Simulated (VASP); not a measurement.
# Nb3B5 (Pm-3m) in VASP: single point with PBE

Aim: the single point of Nb3B5 with PBE.

All numbers are computed with VASP 6.6.1; they aren't measurements. Logs are shortened: lines on timing, memory, paths and dates and some standing lists are left out, and cuts for length are marked.

## 1. The cell of the first run

Symmetry: Pm-3m, No. 221, cubic system. The conventional cell has a = 4.557 Å, b = 4.557 Å, c = 4.557 Å, α = 90.00°, β = 90.00°, γ = 90.00°. Nb (site symmetry 4/mmm) has 6 B at 2.28 Å within 3.0 Å. B (site symmetry 4/mmm) has 4 Nb at 2.28 Å and 2 B at 2.28 Å within 3.0 Å. Within 3.0 Å of B (site symmetry m-3m) lie 6 Nb at 2.28 Å. B (site symmetry m-3m) has 6 B at 2.28 Å within 3.0 Å.

The cell was generated, and may not be a known phase.

## 2. Single point, PBE

Contents of INCAR:

```
SYSTEM = Nb3B5
ALGO = Normal
EDIFF = 1E-6
ENCUT = 500
GGA = PE
GGA_COMPAT = .FALSE.
ISIF = 2
ISMEAR = 0
LASPH = .TRUE.
LCHARG = .FALSE.
LREAL = .FALSE.
LWAVE = .FALSE.
NBANDS = 37
NELM = 120
PREC = Accurate
SIGMA = 0.2
```

Contents of KPOINTS:

```
k-points
0
G
  4 4 4
  0 0 0
```

Contents of POSCAR:

```
Nb3B5
1.0
    4.5572300558      0.0000000000      0.0000000000
    0.0000000000      4.5572300558      0.0000000000
    0.0000000000      0.0000000000      4.5572300558
Nb B
3 5
Direct
    0.0000000000      0.5000000000      0.5000000000
    0.5000000000      0.0000000000      0.5000000000
    0.5000000000      0.5000000000      0.0000000000
    0.5000000000      0.0000000000      0.0000000000
    0.0000000000      0.5000000000      0.0000000000
    0.0000000000      0.0000000000      0.5000000000
    0.5000000000      0.5000000000      0.5000000000
    0.0000000000      0.0000000000      0.0000000000
```

Potentials or basis: VASP PAW PBE potentials, release 64 (Nb_sv, B).

Launch:

```
cat potpaw_PBE.64/Nb_sv/POTCAR potpaw_PBE.64/B/POTCAR > POTCAR
mpirun -np 1 vasp_std > vasp.out
```

OUTCAR:

```text
SYSTEM = Nb3B5
   EDIFF = 1E-6
   ENCUT = 500
   GGA = PE
   ISIF = 2
   ISMEAR = 0
   LASPH = .TRUE.
   LREAL = .FALSE.
   NELM = 120
   PREC = Accurate

 ion  position               nearest neighbor table
   1  0.000  0.500  0.500-   5 2.28   6 2.28   7 2.28   5 2.28   6 2.28   7 2.28
   2  0.500  0.000  0.500-   4 2.28   6 2.28   7 2.28   4 2.28   7 2.28   6 2.28
   3  0.500  0.500  0.000-   4 2.28   5 2.28   7 2.28   7 2.28   4 2.28   5 2.28
   4  0.500  0.000  0.000-   2 2.28   3 2.28   2 2.28   3 2.28
   5  0.000  0.500  0.000-   1 2.28   3 2.28   1 2.28   3 2.28
   6  0.000  0.000  0.500-   1 2.28   2 2.28   1 2.28   2 2.28
   7  0.500  0.500  0.500-   1 2.28   2 2.28   3 2.28   3 2.28   2 2.28   1 2.28
   8  0.000  0.000  0.000-

  LATTYP: Found a simple cubic cell.
 ALAT       =     4.5572300558

  Lattice vectors:

 A1 = (   4.5572300558,   0.0000000000,   0.0000000000)
 A2 = (   0.0000000000,   4.5572300558,   0.0000000000)
 A3 = (   0.0000000000,   0.0000000000,   4.5572300558)

Analysis of symmetry for initial positions (statically):
=====================================================================
 Subroutine PRICEL returns:
 Original cell was already a primitive cell.

 Routine SETGRP: Setting up the symmetry group for a
 simple cubic supercell.

 Subroutine GETGRP returns: Found 48 space group operations
 (whereof 48 operations were pure point group operations)
 out of a pool of 48 trial point group operations.

The static configuration has the point symmetry O_h .

Analysis of symmetry for dynamics (positions and initial velocities):
=====================================================================
 Subroutine PRICEL returns:
 Original cell was already a primitive cell.

 Routine SETGRP: Setting up the symmetry group for a
 simple cubic supercell.

 Subroutine GETGRP returns: Found 48 space group operations
 (whereof 48 operations were pure point group operations)
 out of a pool of 48 trial point group operations.

The dynamic configuration has the point symmetry O_h .

 Subroutine INISYM returns: Found 48 space group operations
 (whereof 48 operations are pure point group operations),
 and found     1 'primitive' translations

----------------------------------------------------------------------------------------

                                     Primitive cell

  volume of cell :      94.6461

  direct lattice vectors                    reciprocal lattice vectors
     4.557230056  0.000000000  0.000000000     0.219431538  0.000000000  0.000000000
     0.000000000  4.557230056  0.000000000     0.000000000  0.219431538  0.000000000
     0.000000000  0.000000000  4.557230056     0.000000000  0.000000000  0.219431538

  length of vectors
     4.557230056  4.557230056  4.557230056     0.219431538  0.219431538  0.219431538

  position of ions in fractional coordinates (direct lattice)
     0.000000000  0.500000000  0.500000000
     0.500000000  0.000000000  0.500000000
     0.500000000  0.500000000  0.000000000
     0.500000000  0.000000000  0.000000000
     0.000000000  0.500000000  0.000000000
     0.000000000  0.000000000  0.500000000
     0.500000000  0.500000000  0.500000000
     0.000000000  0.000000000  0.000000000

  ion indices of the primitive-cell ions
   primitive index   ion index
                 1           1
                 2           2
                 3           3
                 4           4
                 5           5
                 6           6
                 7           7
                 8           8

----------------------------------------------------------------------------------------

 KPOINTS: k-points

Automatic generation of k-mesh.
 Grid dimensions read from file:
 generate k-points for:    4    4    4

 Generating k-lattice:

  Cartesian coordinates                     Fractional coordinates (reciprocal lattice)
     0.054857884  0.000000000  0.000000000     0.250000000  0.000000000  0.000000000
     0.000000000  0.054857884  0.000000000     0.000000000  0.250000000  0.000000000
     0.000000000  0.000000000  0.054857884     0.000000000  0.000000000  0.250000000

  Length of vectors
     0.054857884  0.054857884  0.054857884

  Shift w.r.t. Gamma in fractional coordinates (k-lattice)
     0.000000000  0.000000000  0.000000000

 Subroutine IBZKPT returns following result:
 ===========================================

 Found     10 irreducible k-points:

 Following reciprocal coordinates:
            Coordinates               Weight
  0.000000  0.000000  0.000000      1.000000
  0.250000  0.000000  0.000000      6.000000
  0.500000  0.000000  0.000000      3.000000
  0.250000  0.250000  0.000000     12.000000
  0.500000  0.250000  0.000000     12.000000
  0.500000  0.500000  0.000000      3.000000
  0.250000  0.250000  0.250000      8.000000
  0.500000  0.250000  0.250000     12.000000
  0.500000  0.500000  0.250000      6.000000
  0.500000  0.500000  0.500000      1.000000
   k-points           NKPTS =     10   k-points in BZ     NKDIM =     10   number of bands    NBANDS=     37
   number of dos      NEDOS =    301   number of ions     NIONS =      8
   total plane-waves  NPLWV =  46656
   dimension x,y,z NGX =    36 NGY =   36 NGZ =   36
   dimension x,y,z NGXF=    72 NGYF=   72 NGZF=   72
   ions per type =               3   5
   NGX,Y,Z   is equivalent  to a cutoff of  13.13, 13.13, 13.13 a.u.
   NGXF,Y,Z  is equivalent  to a cutoff of  26.27, 26.27, 26.27 a.u.
 SYSTEM =  Nb3B5
   PREC   = accura    normal or accurate (medium, high low for compatibility)
   ISTART =      0    job   : 0-new  1-cont  2-samecut
   ICHARG =      2    charge: 1-file 2-atom 10-const
   ISPIN  =      1    spin polarized calculation?
   LNONCOLLINEAR =      F non collinear calculations
   LSORBIT =      F    spin-orbit coupling
   LASPH  =      T    aspherical Exc in radial PAW
   ENCUT  =  500.0 eV  36.75 Ry    6.06 a.u.   8.31  8.31  8.31*2*pi/ulx,y,z
   NELM   =    120;   NELMIN=  2; NELMDL= -5     # of ELM steps
   EDIFF  = 0.1E-05   stopping-criterion for ELM
   LREAL  =      F    real-space projection
   EDIFFG = 0.1E-04   stopping-criterion for IOM
   NSW    =      0    number of steps for IOM
   IBRION =     -1    ionic relax: 0-MD 1-quasi-New 2-CG
   NFREE  =      0    steps in history (QN), initial steepest desc. (CG)
   ISIF   =      2    stress and relaxation
   ISYM   =      2    0-nonsym 1-usesym 2-fastsym
   POTIM  = 0.5000    time-step for ionic-motion
   TEBEG  =    0.0;   TEEND  =   0.0 temperature during run
   PSTRESS=    0.0 pullay stress
   NELECT =      54.0000    total number of electrons
   NUPDOWN=      -1.0000    fix difference up-down
   EMIN   =  10.00;   EMAX   =-10.00  energy-range for DOS
   EFERMI =   0.00;   METHOD = LEGACY
   ISMEAR =     0;   SIGMA  =   0.20  broadening in eV -4-tet -1-fermi 0-gaus
   EFERMI_NEDOS =   21; number of points for ismear=-14 and -15
   IALGO  =     38    algorithm
   IMIX   =      4    mixing-type and parameters
     AMIX     =   0.40;   BMIX     =  1.00
     AMIX_MAG =   1.60;   BMIX_MAG =  1.00
  volume/ion in A,a.u.               =      11.83        79.84
  Fermi-wavevector in a.u.,A,eV,Ry     =   1.357808  2.565886 25.084292  1.843643
  Thomas-Fermi vector in A             =   2.484695
   LORBIT       =      0    0 simple, 1 ext, 2 COOP (PROOUT), +10 PAW based schemes
   GGA     = PE    functional components
   LHFCALC =     F    Hartree Fock is set to
   AEXX    =    0.0000 exact exchange contribution
   IVDW    =     0    specifies the selected vdW correction
   LEPSILON=     F    determine dielectric tensor
   LRPA    =     F    only Hartree local field effects (RPA)
 non-spin polarized calculation
 Gauss-broadening in eV      SIGMA  =   0.20
  energy-cutoff  :      500.00
  volume of cell :       94.65
 maximum number of plane-waves:      2469
 NGX is ok and might be reduce to    36

 number of electron      53.9999993 magnetization

 Free energy of the ion-electron system (eV)
  ---------------------------------------------------
  ext. energy  EPLUGINS =         0.00000000
  ---------------------------------------------------
  free energy    TOTEN  =       -61.08434875 eV

  energy without entropy =      -61.01453860  energy(sigma->0) =      -61.04944367

 E-fermi :   8.4983     XC(G=0): -12.0484

 val. band max:        8.2723741166   @ k =   0.5000   0.0000   0.0000
 cond. band min:       8.5011781832   @ k =   0.2500   0.2500   0.2500
 fundamental gap:      0.2288040667
 Fermi energy:         8.4983402634

 k-point     1 :       0.0000    0.0000    0.0000
  band No.  band energies     occupation
      1     -45.8716      2.00000
      2     -45.7896      2.00000
      3     -45.7896      2.00000
      4     -22.1800      2.00000
      5     -22.1800      2.00000
      6     -22.1800      2.00000
[... 29 lines left out ...]
     36      11.9941      0.00000
     37      11.9941      0.00000

 k-point     2 :       0.2500    0.0000    0.0000
  band No.  band energies     occupation
      1     -45.8613      2.00000
      2     -45.8001      2.00000
      3     -45.7896      2.00000
      4     -22.1472      2.00000
      5     -22.1472      2.00000
      6     -22.1314      2.00000
[... 29 lines left out ...]
     36      12.5496      0.00000
     37      12.8535      0.00000

 k-point     3 :       0.5000    0.0000    0.0000
  band No.  band energies     occupation
      1     -45.8445      2.00000
      2     -45.8171      2.00000
      3     -45.7897      2.00000
      4     -22.1002      2.00000
      5     -22.1002      2.00000
      6     -22.0628      2.00000
[... 29 lines left out ...]
     36      13.0661      0.00000
     37      13.1829      0.00000
[... 201 lines left out ...]
 k-point     9 :       0.5000    0.5000    0.2500
  band No.  band energies     occupation
      1     -45.8172      2.00000
      2     -45.8172      2.00000
      3     -45.8172      2.00000
      4     -22.2223      2.00000
      5     -22.1639      2.00000
      6     -22.1639      2.00000
[... 29 lines left out ...]
     36      13.0202      0.00000
     37      13.0668      0.00000

 k-point    10 :       0.5000    0.5000    0.5000
  band No.  band energies     occupation
      1     -45.8172      2.00000
      2     -45.8172      2.00000
      3     -45.8172      2.00000
      4     -22.2214      2.00000
      5     -22.2214      2.00000
      6     -22.2214      2.00000
[... 29 lines left out ...]
     36      13.3405      0.00000
     37      13.3406      0.00000

------------------------ aborting loop because EDIFF is reached ----------------------------------------

  FORCE on cell =-STRESS in cart. coord.  units (eV):
  Direction    XX          YY          ZZ          XY          YZ          ZX
  --------------------------------------------------------------------------------------
  -------------------------------------------------------------------------------------
  Total       -0.3469483     -0.3469483     -0.3469483      0.0000000      0.0000000     -0.0000000
  in kB       -5.8731684     -5.8731684     -5.8731684      0.0000000      0.0000000     -0.0000000
  external PRESSURE =      -5.8731684 kB  Pullay stress =       0.0000000 kB

 VOLUME and BASIS-vectors are now :
 -----------------------------------------------------------------------------
  energy-cutoff  :      500.00
  volume of cell :       94.65
      direct lattice vectors                 reciprocal lattice vectors
     4.557230056  0.000000000  0.000000000     0.219431538  0.000000000  0.000000000
     0.000000000  4.557230056  0.000000000     0.000000000  0.219431538  0.000000000
     0.000000000  0.000000000  4.557230056     0.000000000  0.000000000  0.219431538

 POSITION                                       TOTAL-FORCE (eV/Angst)
 -----------------------------------------------------------------------------------
      0.00000      2.27862      2.27862         0.000000      0.000000      0.000000
      2.27862      0.00000      2.27862         0.000000      0.000000      0.000000
      2.27862      2.27862      0.00000         0.000000      0.000000      0.000000
      2.27862      0.00000      0.00000         0.000000      0.000000      0.000000
      0.00000      2.27862      0.00000         0.000000      0.000000      0.000000
      0.00000      0.00000      2.27862         0.000000      0.000000      0.000000
      2.27862      2.27862      2.27862         0.000000      0.000000      0.000000
      0.00000      0.00000      0.00000         0.000000      0.000000      0.000000
 -----------------------------------------------------------------------------------
    total drift:                                0.000000      0.000000      0.000000

  FREE ENERGIE OF THE ION-ELECTRON SYSTEM (eV)
  ---------------------------------------------------
  free  energy   TOTEN  =       -61.0843487499 eV

  energy  without entropy=      -61.0145385974  energy(sigma->0) =      -61.04944367
```

Wall time 32 s (1 thread of Intel Xeon (Emerald Rapids), shared host); peak memory 0.21 GiB.

What came out:

```
Free energy            : -61.0843 eV
Pressure               : -0.6 GPa
Band gap on the k mesh : zero (bands 27 and 28 overlap by 1.49 eV)
```

The gap in the log of VASP goes by the Fermi energy; the results here count the filled bands.